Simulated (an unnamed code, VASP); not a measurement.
One calculation of Sr5Y, two programs

```
Y Sr
1.0
     4.26970    0.00000    0.00000
     0.00000    4.26970    0.00000
     0.00000    0.00000   35.09570
Y Sr
1 5
Direct
  0.25000 0.25000 0.28748
  0.75000 0.75000 0.37164
  0.25000 0.25000 0.45719
  0.75000 0.75000 0.54281
  0.25000 0.25000 0.62836
  0.75000 0.75000 0.71252
```

Alike in both runs: task single point; functional PBE; k mesh 9 × 9 × 1; occupations fermi-dirac, width 0.05 eV; no spin polarisation.

|  | VASP | unnamed code |
| --- | --- | --- |
| version | VASP 6.6.1 | unnamed code |
| potentials or method | VASP PAW PBE potentials, release 64 (Y_sv, Sr_sv) | PAW with the unnamed code's default frozen-core files, scalar-relativistic |
| plane-wave cutoff (eV) | 520 | 420 |
| valence electrons in the cell | 61 | 61 |

|  | VASP | unnamed code | unnamed code less VASP |
| --- | --- | --- | --- |
| rms of the force components (eV/Å) | 0.193 | 0.193 | -0.0003 |

Atom by atom the forces differ by 0.001 eV/Å (rms over components). The functional is the same, so the differences come from potentials, cutoffs and numerics.

Time and hardware:

- unnamed code: 22 s of wall time on 2 threads of an Intel Xeon Platinum 8259CL (Skylake/Cascade Lake), started by `dft run input.yaml --threads 2 --pin off --max-ram 4096MiB --backend cpu --events-out ev --progress --plain --runs-dir out`.

Each run was timed once on a host shared with other jobs, which can slow it. A run may also have computed things that aren't shown. The unnamed code was a development build. These times show the scale of the cost.
